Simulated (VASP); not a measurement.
Write the native input for VASP 6.6.1 that does the following.

```
Task                   : single point
Functional             : PBE
Potentials or basis    : VASP PAW PBE potentials, release 64 (Al, N)
Cutoff                 : 520 eV
k mesh                 : 6 × 6 × 2
Occupations            : fermi-dirac, width 0.112 eV
Spin                   : no spin polarisation
Dipole correction      : no
Further INCAR settings : LREAL = Auto; ALGO = Normal; EDIFF = 1e-06; NBANDS = 86
```

The structure of AlN lies in POSCAR:

```
AlN
1.0
    5.6657062289     -0.0000000001      0.0000000000
   -2.8328531144      4.9066455246      0.0000000000
    0.0000000000      0.0000000000      9.6820216805
Al N
16 16
Direct
    0.0089463321      0.0124688037      0.0046521276
    0.0003932330     -0.0083947373      0.2492373060
    0.0043738153     -0.0075310107      0.4904684328
   -0.0173838155     -0.0128332075      0.7535245469
    0.0186330221      0.5351923196     -0.0006882860
    0.0235202495      0.5125026838      0.2532000114
   -0.0023194810      0.4934493409      0.5090329440
   -0.0016030224      0.5045202446      0.7283965305
    0.4861575569     -0.0099204232     -0.0043394863
    0.5052009938      0.0035936976      0.2380895309
    0.5291540455      0.0182880544      0.4949791643
    0.4776272965     -0.0136946922      0.7568466837
    0.4986216169      0.5158825897      0.0043652040
    0.4822732439      0.4774216903      0.2533459520
    0.4883986298      0.4890469442      0.5032353945
    0.5241643422      0.5092403736      0.7536723466
    0.1442614538      0.3144413005      0.1327954060
    0.3257622466      0.1747203860      0.3923606170
    0.1785350608      0.3211738024      0.6212434963
    0.3372729501      0.1468273990      0.8759277019
    0.1544281146      0.8203331543      0.1213816741
    0.3506193020      0.6651799042      0.3867729410
    0.1703350893      0.8116243531      0.6212791293
    0.3042241427      0.6421531746      0.8847311319
    0.6514897878      0.3355983211      0.1243874513
    0.8358337260      0.1755665853      0.3760709406
    0.6626837337      0.3553941265      0.6241851340
    0.8368782963      0.1662622653      0.8738678015
    0.6713053693      0.8384204605      0.1154774320
    0.8272484404      0.6696872606      0.3760491476
    0.6631186730      0.8387355433      0.6209647322
    0.8356159388      0.6868342095      0.8755856245
```

These files were run (other wordings do the same):

INCAR

```
PREC = Accurate
ENCUT = 520
EDIFF = 1E-6
ISMEAR = -1
SIGMA = 0.112
LREAL = Auto
LASPH = True
NELM = 60
ALGO = Normal
ISIF = 2
LWAVE = False
LCHARG = False
GGA = PE
NBANDS = 86
```

KPOINTS

```
Automatic mesh
0
Gamma
  6 6 2
```

Potentials or basis: VASP PAW PBE potentials, release 64 (Al, N).

Run with:

```console
$ cat potpaw_PBE.64/Al/POTCAR potpaw_PBE.64/N/POTCAR > POTCAR
$ mpirun -np 1 vasp_std > vasp.out
```

It gave:

* Pressure: 12.0 GPa
* Largest force: 6.397 eV/Å
* Band gap on the k mesh: 4.42 eV (least direct gap 4.47 eV)

Caveat: the cell stands under pressure; forces of over 1 eV/Å act on the atoms, so gaps and moduli don't describe the material at rest.

It took 16 min on 1 thread of Intel(R) Xeon(R) 6975P-C (Granite Rapids) (shared host), peak memory 0.69 GiB.
